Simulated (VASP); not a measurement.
# Ir (P6_3/mmc) in VASP: further runs

The runs below take Ir through single point, relaxation of cell and atoms, with PBEsol.

Everything below comes from runs of VASP 6.6.1. Logs are shortened: lines on timing, memory, paths and dates and some standing lists are left out, and cuts for length are marked.

## 1. The cell of the first run

The structure is hexagonal, space group P6_3/mmc (No. 194). The conventional cell has a = 2.719 Å, b = 2.719 Å, c = 4.408 Å, α = 90.00°, β = 90.00°, γ = 120.00°. Ir (site symmetry -6m2) has 12 Ir at 2.71 to 2.72 Å within 3.6 Å.

This isn't the form of Ir at room conditions, which is fcc.

## 2. Single point, PBEsol

Input file INCAR:

```
  ALGO = Fast
  EDIFF = 1E-6
  ENCUT = 520
  GGA = PS
  ISIF = 2
  ISMEAR = 0
  LASPH = True
  LCHARG = False
  LREAL = False
  LWAVE = False
  NBANDS = 16
  NELM = 60
  PREC = Accurate
  SIGMA = 0.1
```

Input file KPOINTS:

```
k-points
0
Gamma
  18 18 10
```

Input file POSCAR:

```
Ir
1.0
    2.7189638541      0.0000000000      0.0000000000
   -1.3594819271      2.3546917696      0.0000000000
    0.0000000000      0.0000000000      4.4077693945
Ir
2
Direct
    0.6666666667      0.3333333333      0.7500000000
    0.3333333333      0.6666666667      0.2500000000
```

Potentials or basis: VASP PAW PBE potentials, release 64 (Ir).

The run is started by

```bash
> cat potpaw_PBE.64/Ir/POTCAR > POTCAR
> mpirun -np 1 vasp_std > vasp.out
```

OUTCAR:

```text
EDIFF = 1E-6
   ENCUT = 520
   GGA = PS
   ISIF = 2
   ISMEAR = 0
   LASPH = True
   LREAL = False
   NELM = 60
   PREC = Accurate

 ion  position               nearest neighbor table
   1  0.667  0.333  0.750-   2 2.71   2 2.71   2 2.71   2 2.71   2 2.71   2 2.71
   2  0.333  0.667  0.250-   1 2.71   1 2.71   1 2.71   1 2.71   1 2.71   1 2.71

  LATTYP: Found a hexagonal cell.
 ALAT       =     2.7189638541
 C/A-ratio  =     1.6211209972

  Lattice vectors:

 A1 = (   2.7189638541,   0.0000000000,   0.0000000000)
 A2 = (  -1.3594819271,   2.3546917696,   0.0000000000)
 A3 = (   0.0000000000,   0.0000000000,   4.4077693945)

Analysis of symmetry for initial positions (statically):
=====================================================================
 Subroutine PRICEL returns:
 Original cell was already a primitive cell.

 Routine SETGRP: Setting up the symmetry group for a
 hexagonal supercell.

 Subroutine GETGRP returns: Found 24 space group operations
 (whereof 12 operations were pure point group operations)
 out of a pool of 24 trial point group operations.

The static configuration has the point symmetry D_3d.
 The point group associated with its full space group is D_6h.

Analysis of symmetry for dynamics (positions and initial velocities):
=====================================================================
 Subroutine PRICEL returns:
 Original cell was already a primitive cell.

 Routine SETGRP: Setting up the symmetry group for a
 hexagonal supercell.

 Subroutine GETGRP returns: Found 24 space group operations
 (whereof 12 operations were pure point group operations)
 out of a pool of 24 trial point group operations.

The dynamic configuration has the point symmetry D_3d.
 The point group associated with its full space group is D_6h.

 Subroutine INISYM returns: Found 24 space group operations
 (whereof 12 operations are pure point group operations),
 and found     1 'primitive' translations

----------------------------------------------------------------------------------------

                                     Primitive cell

  volume of cell :      28.2200

  direct lattice vectors                    reciprocal lattice vectors
     2.718963854  0.000000000  0.000000000     0.367787162  0.212342017  0.000000000
    -1.359481927  2.354691770  0.000000000     0.000000000  0.424684034  0.000000000
     0.000000000  0.000000000  4.407769394     0.000000000  0.000000000  0.226872123

  length of vectors
     2.718963854  2.718963854  4.407769394     0.424684034  0.424684034  0.226872123

[... 82 lines left out ...]
   EDIFFG = 0.1E-04   stopping-criterion for IOM
   NSW    =      0    number of steps for IOM
   IBRION =     -1    ionic relax: 0-MD 1-quasi-New 2-CG
   NFREE  =      0    steps in history (QN), initial steepest desc. (CG)
   ISIF   =      2    stress and relaxation
   ISYM   =      2    0-nonsym 1-usesym 2-fastsym
   POTIM  = 0.5000    time-step for ionic-motion
   TEBEG  =    0.0;   TEEND  =   0.0 temperature during run
   PSTRESS=    0.0 pullay stress
   NELECT =      18.0000    total number of electrons
   NUPDOWN=      -1.0000    fix difference up-down
   EMIN   =  10.00;   EMAX   =-10.00  energy-range for DOS
   EFERMI =   0.00;   METHOD = LEGACY
   ISMEAR =     0;   SIGMA  =   0.10  broadening in eV -4-tet -1-fermi 0-gaus
   EFERMI_NEDOS =   21; number of points for ismear=-14 and -15
   IALGO  =     68    algorithm
   IMIX   =      4    mixing-type and parameters
     AMIX     =   0.40;   BMIX     =  1.00
     AMIX_MAG =   1.60;   BMIX_MAG =  1.00
  volume/ion in A,a.u.               =      14.11        95.22
  Fermi-wavevector in a.u.,A,eV,Ry     =   1.409225  2.663048 27.019999  1.985914
  Thomas-Fermi vector in A             =   2.531302
   LORBIT       =      0    0 simple, 1 ext, 2 COOP (PROOUT), +10 PAW based schemes
   GGA     = PS    functional components
   LHFCALC =     F    Hartree Fock is set to
   AEXX    =    0.0000 exact exchange contribution
   IVDW    =     0    specifies the selected vdW correction
   LEPSILON=     F    determine dielectric tensor
   LRPA    =     F    only Hartree local field effects (RPA)
 non-spin polarized calculation
 RMM-DIIS sequential band-by-band and
 Gauss-broadening in eV      SIGMA  =   0.10
  energy-cutoff  :      520.00
  volume of cell :       28.22
 maximum number of plane-waves:       780
   NGX = 11   NGY = 11   NGZ = 17

 number of electron      18.0000000 magnetization

 Free energy of the ion-electron system (eV)
  ---------------------------------------------------
  ext. energy  EPLUGINS =         0.00000000
  ---------------------------------------------------
  free energy    TOTEN  =       -19.49216470 eV

  energy without entropy =      -19.48216130  energy(sigma->0) =      -19.48716300

 E-fermi :  10.4241     XC(G=0): -14.1165

 val. band max:       10.4239191827   @ k =   0.3333  -0.0000   0.4000
 cond. band min:      10.4245024770   @ k =   0.3889   0.0000   0.0000
 fundamental gap:      0.0005832944
 Fermi energy:        10.4240928126

 k-point     1 :       0.0000    0.0000    0.0000
  band No.  band energies     occupation
      1      -0.9275      2.00000
      2       2.1442      2.00000
      3       6.4268      2.00000
      4       6.5271      2.00000
      5       6.5271      2.00000
      6       7.1959      2.00000
[... 433 lines left out ...]
      3       3.5404      2.00000
      4       6.1239      2.00000
      5       6.2866      2.00000
      6       6.7927      2.00000
[... 8 lines left out ...]
     15      21.0232      0.00000
     16      23.7559      0.00000

 [... further k-points ...]

------------------------ aborting loop because EDIFF is reached ----------------------------------------

  FORCE on cell =-STRESS in cart. coord.  units (eV):
  Direction    XX          YY          ZZ          XY          YZ          ZX
  --------------------------------------------------------------------------------------
  -------------------------------------------------------------------------------------
  Total        0.1713325      0.1713325      0.1803440     -0.0000000     -0.0000000      0.0000000
  in kB        9.7273370      9.7273370     10.2389592     -0.0000000     -0.0000000      0.0000000
  external PRESSURE =       9.8978777 kB  Pullay stress =       0.0000000 kB

 VOLUME and BASIS-vectors are now :
 -----------------------------------------------------------------------------
  energy-cutoff  :      520.00
  volume of cell :       28.22
      direct lattice vectors                 reciprocal lattice vectors
     2.718963854  0.000000000  0.000000000     0.367787162  0.212342017  0.000000000
    -1.359481927  2.354691770  0.000000000     0.000000000  0.424684034  0.000000000
     0.000000000  0.000000000  4.407769394     0.000000000  0.000000000  0.226872123

 POSITION                                       TOTAL-FORCE (eV/Angst)
 -----------------------------------------------------------------------------------
      1.35948      0.78490      3.30583        -0.000000      0.000000      0.000000
     -0.00000      1.56979      1.10194         0.000000     -0.000000      0.000000
 -----------------------------------------------------------------------------------
    total drift:                               -0.000000      0.000000     -0.000000

  FREE ENERGIE OF THE ION-ELECTRON SYSTEM (eV)
  ---------------------------------------------------
  free  energy   TOTEN  =       -19.4921647012 eV

  energy  without entropy=      -19.4821613040  energy(sigma->0) =      -19.48716300
```

OSZICAR:

```text
N       E                     dE             d eps       ncg     rms          rms(c)
DAV:   1     0.139503140627E+03    0.13950E+03   -0.84728E+03  7104   0.113E+03
DAV:   2    -0.170754763723E+02   -0.15658E+03   -0.14126E+03  7128   0.307E+02
DAV:   3    -0.206834685018E+02   -0.36080E+01   -0.35627E+01  9728   0.554E+01
DAV:   4    -0.207230329279E+02   -0.39564E-01   -0.39554E-01  8072   0.493E+00
DAV:   5    -0.207241302306E+02   -0.10973E-02   -0.10973E-02 10016   0.850E-01    0.230E+01
RMM:   6    -0.196881521520E+02    0.10360E+01   -0.11288E+00  7152   0.116E+01    0.899E+00
RMM:   7    -0.194988804426E+02    0.18927E+00   -0.60300E-01  7440   0.591E+00    0.212E+00
RMM:   8    -0.195011269805E+02   -0.22465E-02   -0.75466E-02  8275   0.295E+00    0.185E+00
RMM:   9    -0.194993653097E+02    0.17617E-02   -0.16336E-02  8377   0.931E-01    0.104E+00
RMM:  10    -0.194919440006E+02    0.74213E-02   -0.17270E-02  7463   0.175E+00    0.615E-01
RMM:  11    -0.194922640932E+02   -0.32009E-03   -0.10484E-03  7984   0.343E-01    0.447E-01
RMM:  12    -0.194922792252E+02   -0.15132E-04   -0.33887E-04  8904   0.120E-01    0.365E-01
RMM:  13    -0.194922868829E+02   -0.76577E-05   -0.46849E-05  9084   0.471E-02    0.389E-01
RMM:  14    -0.194922054640E+02    0.81419E-04   -0.92625E-05  8583   0.103E-01    0.175E-01
RMM:  15    -0.194921684120E+02    0.37052E-04   -0.85794E-05  8521   0.833E-02    0.414E-02
RMM:  16    -0.194921659626E+02    0.24494E-05   -0.18499E-05  8108   0.321E-02    0.255E-02
RMM:  17    -0.194921644726E+02    0.14899E-05   -0.42599E-06  7716   0.187E-02    0.655E-03
RMM:  18    -0.194921647012E+02   -0.22861E-06   -0.16307E-06  4874   0.849E-03
   1 F= -.19492165E+02 E0= -.19487163E+02  d E =-.100034E-01
```

stdout:

```text
POSCAR found type information on POSCAR Ir
 POSCAR found :  1 types and       2 ions
 scaLAPACK will be used
 -----------------------------------------------------------------------------
|                                                                             |
|                                                                             |
|     You enforced a specific xc type in the INCAR file but a different       |
|     I HOPE YOU KNOW WHAT YOU ARE DOING!                                     |
|                                                                             |
 -----------------------------------------------------------------------------

 LDA part: xc-table for (Slater+PW92), standard interpolation
 POSCAR, INCAR and KPOINTS ok, starting setup
 FFT: planning ... GRIDC
 FFT: planning ... GRID_SOFT
 FFT: planning ... GRID
 WAVECAR not read
 entering main loop
```

It took 50 s on 1 thread of Intel Xeon 6975P-C (Granite Rapids), shared host; peak memory 0.21 GiB.

Results:

| Quantity | Value |
| --- | --- |
| Free energy | -19.4922 eV |
| Pressure | 1.0 GPa |
| Band gap on the k mesh | zero (bands 9 and 10 overlap by 3.37 eV) |

Caveat: the PAW data sets were made with another functional, which shifts forces and pressure a little; spin-orbit coupling is left out, which moves the levels of the heavy elements.

## 3. Relaxation of cell and atoms, PBEsol

Input file INCAR:

```
ALGO = Fast
EDIFF = 1E-7
EDIFFG = -0.01
ENCUT = 600
GGA = PS
IBRION = 2
ISIF = 3
ISMEAR = 0
LASPH = T
LCHARG = F
LREAL = F
LWAVE = F
NELM = 60
NSW = 80
PREC = Accurate
SIGMA = 0.1
```

KPOINTS is that of step 2.

Input file POSCAR:

```
Ir
1.0
    2.7125251756      0.0000000000      0.0000000000
   -1.3562625878      2.3491157104      0.0000000000
    0.0000000000      0.0000000000      4.4294023228
Ir
2
Direct
    0.6666666667      0.3333333333      0.7500000000
    0.3333333333      0.6666666667      0.2500000000
```

Potentials or basis: VASP PAW PBE potentials, release 64 (Ir).

The run is started by

```bash
> cat potpaw_PBE.64/Ir/POTCAR > POTCAR
> mpirun -np 1 vasp_std > vasp.out
```

OUTCAR:

```text
EDIFF = 1E-7
   EDIFFG = -0.01
   ENCUT = 600
   GGA = PS
   IBRION = 2
   ISIF = 3
   ISMEAR = 0
   LASPH = T
   LREAL = F
   NELM = 60
   NSW = 80
   PREC = Accurate

 ion  position               nearest neighbor table
   1  0.667  0.333  0.750-   2 2.71   2 2.71   2 2.71   2 2.71   2 2.71   2 2.71
   2  0.333  0.667  0.250-   1 2.71   1 2.71   1 2.71   1 2.71   1 2.71   1 2.71

  LATTYP: Found a hexagonal cell.
 ALAT       =     2.7125251756
 C/A-ratio  =     1.6329442258

  Lattice vectors:

 A1 = (   2.7125251756,   0.0000000000,   0.0000000000)
 A2 = (  -1.3562625878,   2.3491157104,   0.0000000000)
 A3 = (   0.0000000000,   0.0000000000,   4.4294023228)

Analysis of symmetry for initial positions (statically):
=====================================================================
 Subroutine PRICEL returns:
 Original cell was already a primitive cell.

 Routine SETGRP: Setting up the symmetry group for a
 hexagonal supercell.

 Subroutine GETGRP returns: Found 24 space group operations
 (whereof 12 operations were pure point group operations)
 out of a pool of 24 trial point group operations.

The static configuration has the point symmetry D_3d.
 The point group associated with its full space group is D_6h.

Analysis of symmetry for dynamics (positions and initial velocities):
=====================================================================
[... 309 lines left out ...]
  ---------------------------------------------------
  ext. energy  EPLUGINS =         0.00000000
  ---------------------------------------------------
  free energy    TOTEN  =       -19.49251096 eV

  energy without entropy =      -19.48245558  energy(sigma->0) =      -19.48748327

 E-fermi :  10.3745     XC(G=0): -14.1000

 val. band max:       10.3688093600   @ k =   0.3333   0.3333   0.1000
 cond. band min:      10.3746292526   @ k =   0.3333   0.0000   0.4000
 fundamental gap:      0.0058198927
 Fermi energy:        10.3745075089

 k-point     1 :       0.0000    0.0000    0.0000
  band No.  band energies     occupation
      1      -0.9458      2.00000
      2       2.1253      2.00000
      3       6.3942      2.00000
      4       6.4950      2.00000
      5       6.4950      2.00000
      6       7.1604      2.00000
      7       7.1604      2.00000
      8       7.9683      2.00000
      9       7.9683      2.00000
     10       9.4840      2.00000
     11      10.6427      0.00015
     12      10.6427      0.00015
     13      17.4170      0.00000
[... 354 lines left out ...]
  band No.  band energies     occupation
      1       3.0968      2.00000
      2       3.1904      2.00000
      3       3.5203      2.00000
      4       6.0935      2.00000
      5       6.2531      2.00000
      6       6.7586      2.00000
      7       7.3454      2.00000
      8      10.5387      0.02021
      9      11.0102      0.00000
     10      11.1430      0.00000
     11      12.9144      0.00000
     12      16.0658      0.00000
     13      18.4984      0.00000

 [... further k-points ...]

------------------------ aborting loop because EDIFF is reached ----------------------------------------

  FORCE on cell =-STRESS in cart. coord.  units (eV):
  Direction    XX          YY          ZZ          XY          YZ          ZX
  --------------------------------------------------------------------------------------
  -------------------------------------------------------------------------------------
  Total       -0.0015777     -0.0015777     -0.0000255      0.0000000     -0.0000000      0.0000000
  in kB       -0.0893249     -0.0893249     -0.0014418      0.0000000     -0.0000000      0.0000000
  external PRESSURE =      -0.0600305 kB  Pullay stress =       0.0000000 kB
[... 17 lines left out ...]
  FREE ENERGIE OF THE ION-ELECTRON SYSTEM (eV)
  ---------------------------------------------------
  free  energy   TOTEN  =       -19.4925109589 eV

  energy  without entropy=      -19.4824555778  energy(sigma->0) =      -19.48748327

 reached required accuracy - stopping structural energy minimisation
```

OSZICAR:

```text
N       E                     dE             d eps       ncg     rms          rms(c)
DAV:   1     0.163923395284E+03    0.16392E+03   -0.94386E+03  5772   0.156E+03
[... 57 lines left out ...]
RMM:   2    -0.194928534000E+02    0.17081E-02   -0.19515E-03  5776   0.550E-01    0.134E-01
RMM:   3    -0.194925055233E+02    0.34788E-03   -0.10642E-03  5783   0.266E-01    0.402E-02
RMM:   4    -0.194925074154E+02   -0.18921E-05   -0.15104E-04  5808   0.176E-01    0.195E-02
RMM:   5    -0.194925111811E+02   -0.37657E-05   -0.49477E-05  5851   0.689E-02    0.104E-02
RMM:   6    -0.194925106274E+02    0.55371E-06   -0.10113E-05  5785   0.466E-02    0.211E-03
RMM:   7    -0.194925109991E+02   -0.37167E-06   -0.31754E-06  5809   0.142E-02    0.405E-03
RMM:   8    -0.194925109589E+02    0.40185E-07   -0.85865E-07  5619   0.137E-02
   5 F= -.19492511E+02 E0= -.19487483E+02  d E =-.328474E-03
```

CONTCAR:

```text
Ir
   1.00000000000000
     2.7214690263412726   -0.0000000000000000   -0.0000000000000000
    -1.3607345131706363    2.3568613123488618    0.0000000000000000
    -0.0000000000000000   -0.0000000000000000    4.4119705793495019
  Ir
     2
Direct
     0.6666666667000030    0.3333333332999970    0.7500000000000000
     0.3333333332999970    0.6666666667000030    0.2500000000000000

  0.00000000E+00  0.00000000E+00  0.00000000E+00
  0.00000000E+00  0.00000000E+00  0.00000000E+00
```

Wall time 2.1 min (1 thread of Intel Xeon 6975P-C (Granite Rapids), shared host); peak memory 0.24 GiB.

Results:

| Item | Value |
| --- | --- |
| Free energy | -19.4925 eV |
| Relaxed volume | 14.15 Å³/atom |
| Relaxed cell | a = 2.721 Å, b = 2.721 Å, c = 4.412 Å, α = 90.00°, β = 90.00°, γ = 120.00° |
| Space group after relaxing (to 0.1 Å) | P6_3/mmc (No. 194) |
| Energy gained by relaxing | 0.7 meV/atom |
| Ionic steps | 5 |
| Pressure after relaxing | 0.0 GPa |
| Band gap on the k mesh | zero (bands 9 and 10 overlap by 3.36 eV) |

The path:
```tsv
step	energy change (eV)	largest force (eV/Å)	pressure (GPa)	volume (Å³)
1	0.0000	0.0000	1.01	28.22
2	0.0026	0.0000	-3.80	28.59
3	-0.0011	0.0000	-0.73	28.35
4	-0.0006	0.0000	1.20	28.21
5	-0.0015	0.0000	-0.01	28.30
```

Final structure:
```cif
data_structure
_symmetry_space_group_name_H-M 'P 1'
_symmetry_Int_Tables_number 1
_cell_length_a 2.7215
_cell_length_b 2.7215
_cell_length_c 4.4120
_cell_angle_alpha 90.000
_cell_angle_beta 90.000
_cell_angle_gamma 120.000
_cell_volume 28.30
loop_
_atom_site_label
_atom_site_type_symbol
_atom_site_fract_x
_atom_site_fract_y
_atom_site_fract_z
_atom_site_occupancy
Ir1 Ir 0.66667 0.33333 0.75000 1
Ir2 Ir 0.33333 0.66667 0.25000 1
```

Caveat: the PAW data sets were made with another functional, which shifts forces and pressure a little; spin-orbit coupling is left out, which moves the levels of the heavy elements.
